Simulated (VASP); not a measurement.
# Al8H: single point with PBE

System: Al8H, a slab with vacuum.

```xyz
18
Lattice="5.7143 0.0000 0.0000 0.0000 8.0812 0.0000 0.0000 0.0000 22.2438" Properties=species:S:1:pos:R:3 pbc="T T T"
Al    1.4286    2.0203    4.0000
Al    1.4286    6.0609    4.0000
Al    4.2857    2.0203    4.0000
Al    4.2857    6.0609    4.0000
Al    0.0000    0.0000    5.4286
Al    0.0000    4.0406    5.4286
Al    2.8572    0.0000    5.4286
Al    2.8572    4.0406    5.4286
Al    1.4286    2.0203    6.9016
Al    1.4286    6.0609    6.9016
Al    4.2857    2.0203    6.9016
Al    4.2857    6.0609    6.9016
Al    0.0000    0.0000    8.2438
Al    0.0000    4.0406    8.2438
Al    2.8572    0.0000    8.2438
Al    2.8572    4.0406    8.2438
H     4.2857   -0.5905    9.3338
H     4.2857    0.5905    9.3338
```

| Property | Result |
| --- | --- |
| Program | VASP 6.6.1 |
| Task | single point |
| Functional | PBE |
| Potentials or basis | VASP PAW PBE potentials, release 64 (Al, H) |
| Cutoff | 520 eV |
| k mesh | 5 × 4 × 1 |
| Occupations | gaussian, width 0.1 eV |
| Spin | no spin polarisation |

```yaml
Largest_force: 0.589 eV/Å
Band_gap_on_the_k_mesh: zero (bands 25 and 26 overlap by 0.46 eV)
```

Forces in eV/Å, atoms in the order of the input:
```
Al   0.000  0.039  0.246
Al   0.000 -0.039  0.246
Al   0.000 -0.057  0.228
Al   0.000  0.057  0.228
Al   0.247  0.000 -0.234
Al   0.142  0.000 -0.260
Al  -0.247  0.000 -0.234
Al  -0.142  0.000 -0.260
Al   0.000  0.034 -0.123
Al   0.000 -0.034 -0.123
Al   0.000 -0.085  0.229
Al   0.000  0.085  0.229
Al   0.587  0.000  0.052
Al  -0.090  0.000  0.006
Al  -0.587  0.000  0.052
Al   0.090  0.000  0.006
H    0.000 -0.495 -0.144
H    0.000  0.495 -0.144
```

Levels at points of the mesh, in eV from the Fermi level:
```
           k point  band 21  band 22  band 23  band 24  band 25  band 26  band 27  band 28  band 29  band 30
(0.00, 0.00, 0.00)    -1.56    -1.07    -0.83    -0.61    -0.49    -0.27    -0.14     0.31     0.64     1.32
(0.00, 0.50, 0.00)    -0.98    -0.94    -0.94    -0.86    -0.32    -0.08    -0.06     0.24     0.27     1.02
```

Run time: 16 min on 1 thread of Oxide Virtual Turin-like Processor (shared host), peak memory 0.88 GiB.
